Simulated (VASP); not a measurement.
# InGaP2 in VASP: notebook, part 2 of 2

VASP 6.6.1. Earlier steps stand in the parts before.

### Step 3. Single point, r2SCAN (uniaxial x strain -1.6%)

POSCAR

```
InGaP2
1.0
    3.9422630979      0.0000000000      0.0000000000
    0.0000000000      4.0043302162      0.0000000000
    0.0000000000      0.0000000000      5.7125965219
Ga P In
1 2 1
Direct
    0.0000000000      0.0000000000      0.0009509727
    0.0000000000      0.5000000000      0.2272948026
    0.5000000000      0.0000000000      0.7703511209
    0.5000000000      0.5000000000      0.5014031038
```

INCAR.step1

```
SYSTEM = InGaP2
PREC     = Accurate       ! precision mode
ENCUT    = 520            ! plane-wave cutoff, eV
ISMEAR   = 0              ! smearing method
SIGMA    = 0.01           ! smearing width, eV
LREAL    = .False.        ! projectors in reciprocal space
LASPH    = .True.         ! aspherical terms in the spheres
NELM     = 100            ! most SCF steps
NBANDS   = 26             ! bands
GGA      = PE             ! functional
ALGO     = Normal         ! electronic algorithm
EDIFF    = 1E-4           ! SCF threshold, eV
LWAVE    = .True.         ! write WAVECAR
LCHARG   = .False.        ! write CHGCAR
```

INCAR.step2

```
SYSTEM = InGaP2
PREC     = Accurate       ! precision mode
ENCUT    = 520            ! plane-wave cutoff, eV
EDIFF    = 1E-6           ! SCF threshold, eV
ISMEAR   = 0              ! smearing method
SIGMA    = 0.01           ! smearing width, eV
LREAL    = .False.        ! projectors in reciprocal space
LASPH    = .True.         ! aspherical terms in the spheres
NELM     = 100            ! most SCF steps
ALGO     = Normal         ! electronic algorithm
ISIF     = 2              ! what is computed and relaxed
LWAVE    = .False.        ! write WAVECAR
LCHARG   = .True.         ! write CHGCAR
METAGGA  = R2SCAN         ! meta-GGA
LMIXTAU  = .True.       
LELF     = .True.         ! ELF
LVHAR    = .True.       
NBANDS   = 26             ! bands
ISTART   = 1
```

KPOINTS

```
Automatic mesh
0
Gamma
  6 6 4
  0 0 0
```

Potentials or basis: VASP PAW PBE potentials, release 64 (Ga_d, P, In_d).

Command:

```bash
> cat potpaw_PBE.64/Ga_d/POTCAR potpaw_PBE.64/P/POTCAR potpaw_PBE.64/In_d/POTCAR > POTCAR
> cp INCAR.step1 INCAR
> mpirun -np 1 vasp_std > vasp.out
> cp INCAR.step2 INCAR
> mpirun -np 1 vasp_std > vasp.out
```

OUTCAR:

```text
SYSTEM = InGaP2
   PREC = Accurate
   ENCUT = 520
   EDIFF = 1E-6
   ISMEAR = 0
   LREAL = .False.
   LASPH = .True.
   NELM = 100
   ISIF = 2
   METAGGA = R2SCAN
   ISTART = 1

 ion  position               nearest neighbor table
   1  0.000  0.000  0.001-   3 2.37   3 2.37   2 2.38   2 2.38
   2  0.000  0.500  0.227-   1 2.38   1 2.38   4 2.52   4 2.52
   3  0.500  0.000  0.770-   1 2.37   1 2.37   4 2.52   4 2.52
   4  0.500  0.500  0.501-   2 2.52   2 2.52   3 2.52   3 2.52

  LATTYP: Found a simple orthorhombic cell.
 ALAT       =     3.9422630979
 B/A-ratio  =     1.0157440325
 C/A-ratio  =     1.4490652653

  Lattice vectors:

 A1 = (   3.9422630979,   0.0000000000,   0.0000000000)
 A2 = (   0.0000000000,   4.0043302162,   0.0000000000)
 A3 = (   0.0000000000,   0.0000000000,   5.7125965219)

Analysis of symmetry for initial positions (statically):
=====================================================================
 Subroutine PRICEL returns:
 Original cell was already a primitive cell.

[... 167 lines left out ...]
  ---------------------------------------------------
  ext. energy  EPLUGINS =         0.00000000
  ---------------------------------------------------
  free energy    TOTEN  =       -53.63084359 eV

  energy without entropy =      -53.63084359  energy(sigma->0) =      -53.63084359

 E-fermi :   5.0404     XC(G=0): -10.2244

 val. band max:        4.9891611559   @ k =   0.0000   0.0000   0.0000
 cond. band min:       6.3541737333   @ k =   0.0000   0.0000   0.0000
 fundamental gap:      1.3650125774
 Fermi energy:         5.0403754122

 k-point     1 :       0.0000    0.0000    0.0000
  band No.  band energies     occupation
      1     -10.2737      2.00000
      2     -10.1783      2.00000
      3     -10.1747      2.00000
      4     -10.1237      2.00000
      5     -10.0764      2.00000
      6      -9.9110      2.00000
[... 685 lines left out ...]
     25      11.6287      0.00000
     26      11.9823      0.00000

 [... further k-points ...]
[... 5 lines left out ...]
  --------------------------------------------------------------------------------------
  -------------------------------------------------------------------------------------
  Total        1.2334610      0.2031156      0.4531566      0.0000000      0.0000000      0.0000000
  in kB       21.9142683      3.6086508      8.0510008      0.0000000      0.0000000      0.0000000
  external PRESSURE =      11.1913066 kB  Pullay stress =       0.0000000 kB

 VOLUME and BASIS-vectors are now :
 -----------------------------------------------------------------------------
  energy-cutoff  :      520.00
  volume of cell :       90.18
      direct lattice vectors                 reciprocal lattice vectors
     3.942263098  0.000000000  0.000000000     0.253661406  0.000000000  0.000000000
     0.000000000  4.004330216  0.000000000     0.000000000  0.249729654  0.000000000
     0.000000000  0.000000000  5.712596522     0.000000000  0.000000000  0.175051747

 POSITION                                       TOTAL-FORCE (eV/Angst)
 -----------------------------------------------------------------------------------
      0.00000      0.00000      0.00543         0.000000      0.000000      0.003495
      0.00000      2.00217      1.29844         0.000000      0.000000      0.010116
      1.97113      0.00000      4.40071         0.000000      0.000000     -0.012306
      1.97113      2.00217      2.86431         0.000000      0.000000     -0.001304
 -----------------------------------------------------------------------------------
    total drift:                                0.000000     -0.000000      0.006353

  FREE ENERGIE OF THE ION-ELECTRON SYSTEM (eV)
  ---------------------------------------------------
  free  energy   TOTEN  =       -53.6308435897 eV

  energy  without entropy=      -53.6308435897  energy(sigma->0) =      -53.63084359
```

Wall time 2.6 min (1 thread of AMD EPYC 9R45 (Zen 5), shared host); peak memory 0.24 GiB.

Results:

- Free energy: -53.6308 eV
- Pressure: 1.1 GPa
- Largest force: 0.012 eV/Å
- Band gap on the k mesh: 1.36 eV, direct

Forces in eV/Å, atoms in the order of the input:
```
Ga   0.000  0.000  0.003
P    0.000  0.000  0.010
P    0.000  0.000 -0.012
In   0.000  0.000 -0.001
```

Caveat: the cell differs from its parent crystal (uniaxial x strain -1.6%); the PAW data sets were made with another functional, which shifts forces and pressure a little; spin-orbit coupling is left out, which moves the levels of the heavy elements.

### Step 4. Single point, HSE06 (biaxial xy strain -2.1%)

POSCAR

```
InGaP2
1.0
    3.9202392817      0.0000000000      0.0000000000
    0.0000000000      3.9202392817      0.0000000000
    0.0000000000      0.0000000000      5.7125965219
Ga P In
1 2 1
Direct
    0.0000000000      0.0000000000      0.0000000000
    0.0000000000      0.5000000000      0.2281875850
    0.5000000000      0.0000000000      0.7718124150
    0.5000000000      0.5000000000      0.5000000000
```

INCAR.step1

```
PREC     = Accurate       # precision mode
ENCUT    = 520            # plane-wave cutoff, eV
EDIFF    = 1E-5           # SCF threshold, eV
ISMEAR   = 0              # smearing method
SIGMA    = 0.01           # smearing width, eV
LREAL    = F              # projectors in reciprocal space
LASPH    = T              # aspherical terms in the spheres
NELM     = 100            # most SCF steps
ALGO     = Normal         # electronic algorithm
ISIF     = 2              # what is computed and relaxed
LWAVE    = T              # write WAVECAR
NBANDS   = 26             # bands
GGA      = PE             # functional
```

INCAR.step2

```
PREC     = Accurate       # precision mode
ENCUT    = 520            # plane-wave cutoff, eV
EDIFF    = 1E-6           # SCF threshold, eV
ISMEAR   = 0              # smearing method
SIGMA    = 0.01           # smearing width, eV
LREAL    = F              # projectors in reciprocal space
LASPH    = T              # aspherical terms in the spheres
NELM     = 100            # most SCF steps
ALGO     = Normal         # electronic algorithm
ISIF     = 2              # what is computed and relaxed
LWAVE    = F              # write WAVECAR
LCHARG   = T              # write CHGCAR
GGA      = PE             # functional
LHFCALC  = T              # exact exchange
HFSCREEN = 0.2079         # screening, 1/A
PRECFOCK = Normal       
LELF     = T              # ELF
LVHAR    = T            
NBANDS   = 26             # bands
ISTART   = 1
```

KPOINTS

```
Automatic mesh
0
Gamma
  4 4 4
```

Command:

```bash
> cat potpaw_PBE.64/Ga_d/POTCAR potpaw_PBE.64/P/POTCAR potpaw_PBE.64/In_d/POTCAR > POTCAR
> cp INCAR.step1 INCAR
> mpirun -np 1 vasp_std > vasp.out
> cp INCAR.step2 INCAR
> mpirun -np 1 vasp_std > vasp.out
```

Run time: 51 min. Hardware: 1 thread of AMD EPYC 9R45 (Zen 5), shared host; peak memory 0.33 GiB.

The run converged. Its results:

```
Free energy            : -20.5536 eV
Pressure               : 3.7 GPa
Largest force          : 0.059 eV/Å
Band gap on the k mesh : 2.02 eV, direct
```

Forces in eV/Å, atoms in the order of the input:
```
Ga   0.000  0.000  0.000
P    0.000  0.000  0.059
P    0.000  0.000 -0.059
In   0.000  0.000  0.000
```

Stress tensor (GPa, compression positive):
```
4.34 0.00 0.00
0.00 4.34 0.00
0.00 0.00 2.33
```

Levels at points of the mesh, in eV from the valence-band top:
```
           k point  band 16  band 17  band 18  band 19  band 20  band 21
(0.00, 0.00, 0.00)    -0.29     0.00     0.00     2.02     2.36     2.93
(0.50, 0.00, 0.00)    -3.50    -1.64    -0.89     3.44     4.68     5.83
(0.50, 0.50, 0.00)    -2.96    -2.96    -2.77     2.11     2.11     2.40
(0.00, 0.00, 0.50)    -2.18    -1.35    -1.35     2.89     2.97     4.13
(0.50, 0.00, 0.50)    -1.38    -1.35    -0.79     2.05     2.55     5.04
(0.50, 0.50, 0.50)    -3.73    -3.64    -3.64     5.06     5.06     5.44
```

Caveat: the cell differs from its parent crystal (biaxial xy strain -2.1%); the PAW data sets were made with another functional, which shifts forces and pressure a little; spin-orbit coupling is left out, which moves the levels of the heavy elements. A k mesh can miss the band edges.

### Step 5. Summary

```csv
level,cell,k mesh,smearing,grid for exact exchange (PRECFOCK),screening parameter,gap on the mesh (eV),pressure (GPa),largest force (eV/Å)
PBE,"a = 3.942, b = 4.004, c = 5.713 Å, 4 atoms",6 × 6 × 4,fermi-dirac 0.02 eV,-,-,0.94,3.2,0.02
r2SCAN,"a = 3.942, b = 4.004, c = 5.713 Å, 4 atoms",6 × 6 × 4,gaussian 0.01 eV,-,-,1.36,1.1,0.01
HSE06,"a = 3.920, b = 3.920, c = 5.713 Å, 4 atoms",4 × 4 × 4,gaussian 0.01 eV,Normal,0.2079 1/Å,2.02,3.7,0.06
```

Alike in all rows: task single point; potentials or basis VASP PAW PBE potentials, release 64 (Ga_d, P, In_d); no spin polarisation; cutoff (eV) 520.

Caveats: spin-orbit coupling is left out, which moves the levels of the heavy elements; the PAW data sets were made with another functional, which shifts forces and pressure a little (some runs).

Total energies depend on the potentials used, so only differences within one code and one set of settings carry meaning.
